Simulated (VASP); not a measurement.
# Cr (Im-3m) in VASP: single point with PBE

Aim: the single point of Cr with PBE.

All numbers are computed with VASP 6.6.1; they aren't measurements. Logs are shortened: lines on timing, memory, paths and dates and some standing lists are left out, and cuts for length are marked.

## 1. The cell of the first run

Symmetry: Im-3m, No. 229, cubic system. The conventional cell has a = 2.880 Å, b = 2.880 Å, c = 2.880 Å, α = 90.00°, β = 90.00°, γ = 90.00°. Within 3.3 Å of Cr (site symmetry m-3m) lie 14 Cr at 2.49 to 2.88 Å.

## 2. Single point, PBE, collinear spin, ferromagnetic start

INCAR reads:

```
ALGO = Normal ; EDIFF = 1E-6
ENCUT = 500 ; GGA = PE
GGA_COMPAT = False ; ISIF = 2
ISMEAR = 0 ; ISPIN = 2
LASPH = True ; LCHARG = False
LMAXMIX = 4 ; LORBIT = 11
LREAL = False ; LWAVE = False
MAGMOM = 2 ; NBANDS = 16
NELM = 200 ; PREC = Accurate
SIGMA = 0.05
```

KPOINTS reads:

```
k-points
0
Gamma
  16 16 16
```

POSCAR reads:

```
Cr
1.0
   -1.4399985532      1.4399985532      1.4399985532
    1.4399985532     -1.4399985532      1.4399985532
    1.4399985532      1.4399985532     -1.4399985532
Cr
1
Direct
    0.0000000000      0.0000000000      0.0000000000
```

Potentials or basis: VASP PAW PBE potentials, release 64 (Cr_pv).

Run with:

```bash
> cat potpaw_PBE.64/Cr_pv/POTCAR > POTCAR
> mpirun -np 1 vasp_std > vasp.out
```

OUTCAR:

```text
EDIFF = 1E-6
   ENCUT = 500
   GGA = PE
   ISIF = 2
   ISMEAR = 0
   ISPIN = 2
   LASPH = True
   LORBIT = 11
   LREAL = False
   NELM = 200
   PREC = Accurate

 ion  position               nearest neighbor table
   1  0.000  0.000  0.000-

  LATTYP: Found a body centered cubic cell.
 ALAT       =     2.8799971064

  Lattice vectors:

 A1 = (  -1.4399985532,   1.4399985532,   1.4399985532)
 A2 = (   1.4399985532,  -1.4399985532,   1.4399985532)
 A3 = (   1.4399985532,   1.4399985532,  -1.4399985532)

Analysis of symmetry for initial positions (statically):
=====================================================================
 Subroutine PRICEL returns:
 Original cell was already a primitive cell.

 Routine SETGRP: Setting up the symmetry group for a
 body centered cubic supercell.

 Subroutine GETGRP returns: Found 48 space group operations
 (whereof 48 operations were pure point group operations)
 out of a pool of 48 trial point group operations.

The static configuration has the point symmetry O_h .

Analysis of symmetry for dynamics (positions and initial velocities):
=====================================================================
 Subroutine PRICEL returns:
 Original cell was already a primitive cell.

 Routine SETGRP: Setting up the symmetry group for a
 body centered cubic supercell.

 Subroutine GETGRP returns: Found 48 space group operations
 (whereof 48 operations were pure point group operations)
 out of a pool of 48 trial point group operations.

The dynamic configuration has the point symmetry O_h .

Analysis of structural, dynamic, and magnetic symmetry:
=====================================================================
 Subroutine PRICEL returns:
 Original cell was already a primitive cell.

 Routine SETGRP: Setting up the symmetry group for a
 body centered cubic supercell.

 Subroutine GETGRP returns: Found 48 space group operations
 (whereof 48 operations were pure point group operations)
 out of a pool of 48 trial point group operations.

The overall configuration has the point symmetry O_h .

 Subroutine INISYM returns: Found 48 space group operations
 (whereof 48 operations are pure point group operations),
 and found     1 'primitive' translations

----------------------------------------------------------------------------------------

                                     Primitive cell

  volume of cell :      11.9439

  direct lattice vectors                    reciprocal lattice vectors
    -1.439998553  1.439998553  1.439998553     0.000000000  0.347222571  0.347222571
     1.439998553 -1.439998553  1.439998553     0.347222571  0.000000000  0.347222571
     1.439998553  1.439998553 -1.439998553     0.347222571  0.347222571  0.000000000

  length of vectors
     2.494150657  2.494150657  2.494150657     0.491046869  0.491046869  0.491046869

  position of ions in fractional coordinates (direct lattice)
     0.000000000  0.000000000  0.000000000

  ion indices of the primitive-cell ions
   primitive index   ion index
                 1           1

----------------------------------------------------------------------------------------

 KPOINTS: k-points

Automatic generation of k-mesh.
 Grid dimensions read from file:
 generate k-points for:   16   16   16

 Generating k-lattice:

  Cartesian coordinates                     Fractional coordinates (reciprocal lattice)
     0.000000000  0.021701411  0.021701411     0.062500000  0.000000000  0.000000000
     0.021701411  0.000000000  0.021701411     0.000000000  0.062500000  0.000000000
     0.021701411  0.021701411  0.000000000     0.000000000  0.000000000  0.062500000

  Length of vectors
     0.030690429  0.030690429  0.030690429

  Shift w.r.t. Gamma in fractional coordinates (k-lattice)
     0.000000000  0.000000000  0.000000000

 Subroutine IBZKPT returns following result:
 ===========================================

 Found    145 irreducible k-points:

 Following reciprocal coordinates:
            Coordinates               Weight
  0.000000  0.000000  0.000000      1.000000
  0.062500  0.000000  0.000000     12.000000
  0.125000  0.000000  0.000000     12.000000
  0.187500  0.000000  0.000000     12.000000
  0.250000  0.000000  0.000000     12.000000
  0.312500  0.000000  0.000000     12.000000
[... 16 lines left out ...]
  0.187500  0.187500  0.000000     24.000000
  0.250000  0.187500  0.000000     48.000000
 [... further k-points ...]
   k-points           NKPTS =    145   k-points in BZ     NKDIM =    145   number of bands    NBANDS=     16
   number of dos      NEDOS =    301   number of ions     NIONS =      1
   total plane-waves  NPLWV =   5832
   dimension x,y,z NGX =    18 NGY =   18 NGZ =   18
   dimension x,y,z NGXF=    36 NGYF=   36 NGZF=   36
   ions per type =               1
   NGX,Y,Z   is equivalent  to a cutoff of  12.00, 12.00, 12.00 a.u.
   NGXF,Y,Z  is equivalent  to a cutoff of  24.00, 24.00, 24.00 a.u.
 SYSTEM =  unknown system
   PREC   = accura    normal or accurate (medium, high low for compatibility)
   ISTART =      0    job   : 0-new  1-cont  2-samecut
   ICHARG =      2    charge: 1-file 2-atom 10-const
   ISPIN  =      2    spin polarized calculation?
   LNONCOLLINEAR =      F non collinear calculations
   LSORBIT =      F    spin-orbit coupling
   LASPH  =      T    aspherical Exc in radial PAW
   ENCUT  =  500.0 eV  36.75 Ry    6.06 a.u.   4.55  4.55  4.55*2*pi/ulx,y,z
   NELM   =    200;   NELMIN=  2; NELMDL= -5     # of ELM steps
   EDIFF  = 0.1E-05   stopping-criterion for ELM
   LREAL  =      F    real-space projection
   EDIFFG = 0.1E-04   stopping-criterion for IOM
   NSW    =      0    number of steps for IOM
   IBRION =     -1    ionic relax: 0-MD 1-quasi-New 2-CG
   NFREE  =      0    steps in history (QN), initial steepest desc. (CG)
   ISIF   =      2    stress and relaxation
   ISYM   =      2    0-nonsym 1-usesym 2-fastsym
   POTIM  = 0.5000    time-step for ionic-motion
   TEBEG  =    0.0;   TEEND  =   0.0 temperature during run
   PSTRESS=    0.0 pullay stress
   NELECT =      12.0000    total number of electrons
   NUPDOWN=      -1.0000    fix difference up-down
   EMIN   =  10.00;   EMAX   =-10.00  energy-range for DOS
   EFERMI =   0.00;   METHOD = LEGACY
   ISMEAR =     0;   SIGMA  =   0.05  broadening in eV -4-tet -1-fermi 0-gaus
   EFERMI_NEDOS =   21; number of points for ismear=-14 and -15
   IALGO  =     38    algorithm
   IMIX   =      4    mixing-type and parameters
     AMIX     =   0.40;   BMIX     =  1.00
     AMIX_MAG =   1.60;   BMIX_MAG =  1.00
  volume/ion in A,a.u.               =      11.94        80.60
  Fermi-wavevector in a.u.,A,eV,Ry     =   1.639658  3.098504 36.578955  2.688477
  Thomas-Fermi vector in A             =   2.730427
   LORBIT       =     11    0 simple, 1 ext, 2 COOP (PROOUT), +10 PAW based schemes
   GGA     = PE    functional components
   LHFCALC =     F    Hartree Fock is set to
   AEXX    =    0.0000 exact exchange contribution
   IVDW    =     0    specifies the selected vdW correction
   LEPSILON=     F    determine dielectric tensor
   LRPA    =     F    only Hartree local field effects (RPA)
 spin polarized calculation
 Gauss-broadening in eV      SIGMA  =   0.05
  energy-cutoff  :      500.00
  volume of cell :       11.94
 maximum number of plane-waves:       321
   NGX =  9   NGY =  9   NGZ =  9

 number of electron      11.9999982 magnetization       0.0002040

 number of electron      11.9999982 magnetization      -0.0000036

 Free energy of the ion-electron system (eV)
  ---------------------------------------------------
  ext. energy  EPLUGINS =         0.00000000
  ---------------------------------------------------
  free energy    TOTEN  =        -9.50668689 eV

  energy without entropy =       -9.50559219  energy(sigma->0) =       -9.50613954

 E-fermi :  10.4587     XC(G=0): -13.4815

 val. band max:       10.4392978254   @ k =  -0.1875   0.1875   0.1250
 cond. band min:      10.4654458181   @ k =  -0.1875   0.1875   0.1250
 fundamental gap:      0.0261479927
 Fermi energy:        10.4587099439

 spin component 1

 k-point     1 :       0.0000    0.0000    0.0000
  band No.  band energies     occupation
      1     -32.2772      1.00000
      2     -32.2772      1.00000
      3     -32.2772      1.00000
      4       2.7673      1.00000
      5       9.6259      1.00000
      6       9.6259      1.00000
[... 8 lines left out ...]
     15      39.7186      0.00000
     16      43.9760      0.00000

 k-point     2 :       0.0625    0.0000    0.0000
  band No.  band energies     occupation
      1     -32.3098      1.00000
      2     -32.2873      1.00000
      3     -32.2774      1.00000
      4       2.9339      1.00000
      5       9.5629      1.00000
      6       9.6155      1.00000
[... 8 lines left out ...]
     15      40.0871      0.00000
     16      42.1318      0.00000
[... 387 lines left out ...]
      5       8.5926      1.00000
      6       8.8436      1.00000
[... 8 lines left out ...]
     15      39.2034      0.00000
     16      42.7933      0.00000

 k-point    24 :       0.2500    0.1875    0.0000
  band No.  band energies     occupation
      1     -32.9192      1.00000
      2     -32.5380      1.00000
      3     -32.3459      1.00000
      4       6.8096      1.00000
      5       8.3740      1.00000
      6       8.9148      1.00000
[... 8 lines left out ...]
     15      39.3944      0.00000
     16      43.5727      0.00000

 [... further k-points ...]

 spin component 2

 k-point     1 :       0.0000    0.0000    0.0000
  band No.  band energies     occupation
      1     -32.2771      1.00000
      2     -32.2771      1.00000
      3     -32.2771      1.00000
      4       2.7673      1.00000
      5       9.6259      1.00000
      6       9.6259      1.00000
[... 8 lines left out ...]
     15      39.7185      0.00000
     16      43.9761      0.00000

 k-point     2 :       0.0625    0.0000    0.0000
  band No.  band energies     occupation
      1     -32.3097      1.00000
      2     -32.2871      1.00000
      3     -32.2772      1.00000
      4       2.9339      1.00000
      5       9.5629      1.00000
      6       9.6155      1.00000
[... 8 lines left out ...]
     15      40.0870      0.00000
     16      42.1318      0.00000
[... 387 lines left out ...]
      5       8.5926      1.00000
      6       8.8436      1.00000
[... 8 lines left out ...]
     15      39.2034      0.00000
     16      42.7933      0.00000

 k-point    24 :       0.2500    0.1875    0.0000
  band No.  band energies     occupation
      1     -32.9191      1.00000
      2     -32.5379      1.00000
      3     -32.3458      1.00000
      4       6.8096      1.00000
      5       8.3740      1.00000
      6       8.9148      1.00000
[... 8 lines left out ...]
     15      39.3944      0.00000
     16      43.5727      0.00000

 [... further k-points ...]
[... 5 lines left out ...]
  --------------------------------------------------------------------------------------
  -------------------------------------------------------------------------------------
  Total       -0.6416841     -0.6416841     -0.6416841     -0.0000000     -0.0000000      0.0000000
  in kB      -86.0767124    -86.0767124    -86.0767124     -0.0000000     -0.0000000      0.0000000
  external PRESSURE =     -86.0767124 kB  Pullay stress =       0.0000000 kB

 VOLUME and BASIS-vectors are now :
 -----------------------------------------------------------------------------
  energy-cutoff  :      500.00
  volume of cell :       11.94
      direct lattice vectors                 reciprocal lattice vectors
    -1.439998553  1.439998553  1.439998553     0.000000000  0.347222571  0.347222571
     1.439998553 -1.439998553  1.439998553     0.347222571  0.000000000  0.347222571
     1.439998553  1.439998553 -1.439998553     0.347222571  0.347222571  0.000000000

 POSITION                                       TOTAL-FORCE (eV/Angst)
 -----------------------------------------------------------------------------------
      0.00000      0.00000      0.00000         0.000000     -0.000000      0.000000
 -----------------------------------------------------------------------------------
    total drift:                                0.000000      0.000000      0.000000

  FREE ENERGIE OF THE ION-ELECTRON SYSTEM (eV)
  ---------------------------------------------------
  free  energy   TOTEN  =        -9.5066868892 eV

  energy  without entropy=       -9.5055921903  energy(sigma->0) =       -9.50613954

 total charge

# of ion       s       p       d       tot
------------------------------------------
    1        0.429   6.386   4.171  10.986

 magnetization (x)

# of ion       s       p       d       tot
------------------------------------------
    1        0.000  -0.000   0.000   0.000
```

Wall time 39 s (1 thread of Intel Xeon 8481C, shared host); peak memory 0.15 GiB.

Results:

| Quantity | Value |
| --- | --- |
| Free energy | -9.5067 eV |
| Pressure | -8.6 GPa |
| Band gap on the k mesh | zero (filled and empty bands overlap) |
| Net moment | 0.00 μB per cell |
| Valence electrons inside the program's atomic spheres | Cr 10.99 |

Levels at points of the mesh, in eV from the Fermi level:
Spin up:
```tsv
k point	band 4	band 5	band 6	band 7	band 8	band 9
(0.00, 0.00, 0.00)	-7.69	-0.83	-0.83	-0.83	1.13	1.13
(0.50, 0.00, 0.00)	-4.23	-2.31	1.08	1.12	1.45	2.74
(0.50, 0.50, 0.50)	-4.07	-4.07	2.36	2.36	2.36	7.12
```
Spin down:
| k point | band 2 | band 3 | band 4 | band 5 | band 6 | band 7 | band 8 | band 9 | band 10 | band 11 |
| --- | --- | --- | --- | --- | --- | --- | --- | --- | --- | --- |
| (0.00, 0.00, 0.00) | -42.74 | -42.74 | -7.69 | -0.83 | -0.83 | -0.83 | 1.13 | 1.13 | 7.12 | 22.08 |
| (0.50, 0.00, 0.00) | -43.00 | -42.74 | -4.23 | -2.31 | 1.08 | 1.12 | 1.45 | 2.74 | 7.11 | 9.57 |
| (0.50, 0.50, 0.50) | -43.30 | -43.30 | -4.07 | -4.07 | 2.36 | 2.36 | 2.36 | 7.12 | 10.35 | 10.35 |

Caveat: the cell stands under tension; the moments typed at the start vanished in this run.

The gap in the log of VASP goes by the Fermi energy; the results here count the filled bands.